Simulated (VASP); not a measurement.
Wanted: the native input for a VASP 6.6.1 run.

- Task: single point
- Functional: PBE
- Potentials or basis: VASP PAW PBE potentials, release 64 (Ba_sv)
- Cutoff: 500 eV
- k mesh: 12 × 12 × 12
- Occupations: gaussian, width 0.1 eV
- Spin: no spin polarisation
- Dipole correction: no
- Further INCAR settings: ALGO = Normal; EDIFF = 1e-06; NBANDS = 11

The structure of Ba lies in POSCAR:

```
Ba
1.0
   -2.4811800871      2.4811800871      2.4811800871
    2.4811800871     -2.4811800871      2.4811800871
    2.4811800871      2.4811800871     -2.4811800871
Ba
1
Direct
    0.0000000000      0.0000000000      0.0000000000
```

One way to write it, as run:

INCAR

```
PREC = Accurate ; ENCUT = 500
EDIFF = 1E-6 ; ISMEAR = 0
SIGMA = 0.1 ; LREAL = False
LASPH = True ; NELM = 120
ALGO = Normal ; ISIF = 2
LWAVE = False ; LCHARG = False
GGA = PE ; NBANDS = 11
GGA_COMPAT = False
```

KPOINTS

```
Automatic mesh
0
Gamma
  12 12 12
```

Potentials or basis: VASP PAW PBE potentials, release 64 (Ba_sv).

The run is started by

```bash
$ cat potpaw_PBE.64/Ba_sv/POTCAR > POTCAR
$ mpirun -np 1 vasp_std > vasp.out
```

Results of the run:

The pressure is 0.4 GPa and the band gap on the k mesh is zero (bands 5 and 6 overlap by 1.14 eV).

Caveat: spin-orbit coupling is left out, which moves the levels of the heavy elements.

Run time: 24 s on 1 thread of Intel Xeon 8481C, on a shared host, peak memory 0.2 GiB.
